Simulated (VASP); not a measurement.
Input of a VASP 6.6.1 run:

INCAR

```
SYSTEM = Sr2SO
PREC = Accurate
ENCUT = 520
EDIFF = 1E-7
ISMEAR = 0
SIGMA = 0.01
LREAL = .False.
LASPH = .True.
NELM = 60
ALGO = Normal
ISIF = 2
LWAVE = .False.
LCHARG = .False.
GGA = PE
NBANDS = 24
```

The input KPOINTS:

```
Automatic mesh
0
Gamma
  8 8 8
  0 0 0
```

POSCAR

```
Sr2SO
1.0
    1.9712100362      1.1380786450      6.5231612022
   -1.9712100362      1.1380786450      6.5231612022
    0.0000000000     -2.2761572900      6.5231612022
O S Sr
1 1 2
Direct
    1.0000000000      0.0000000000      0.0000000000
    0.5000000000      0.5000000000      0.5000000000
    0.2608193649      0.2608193649      0.2608193649
    0.7391806351      0.7391806351      0.7391806351
```

Potentials or basis: VASP PAW PBE potentials, release 64 (O, S, Sr_sv).

Run with:

```sh
$ cat potpaw_PBE.64/O/POTCAR potpaw_PBE.64/S/POTCAR potpaw_PBE.64/Sr_sv/POTCAR > POTCAR
$ mpirun -np 1 vasp_std > vasp.out
```

(1) Predict the pressure.

(2) Estimate the largest force.

Results:

(1) 1.1 GPa.

(2) 0.093 eV/Å.

The PBE single point behind this (4 atoms in its input) took 4.2 min of wall time on one MPI rank of Intel Xeon 6975P-C (Granite Rapids). The host was shared, so the time is rough.
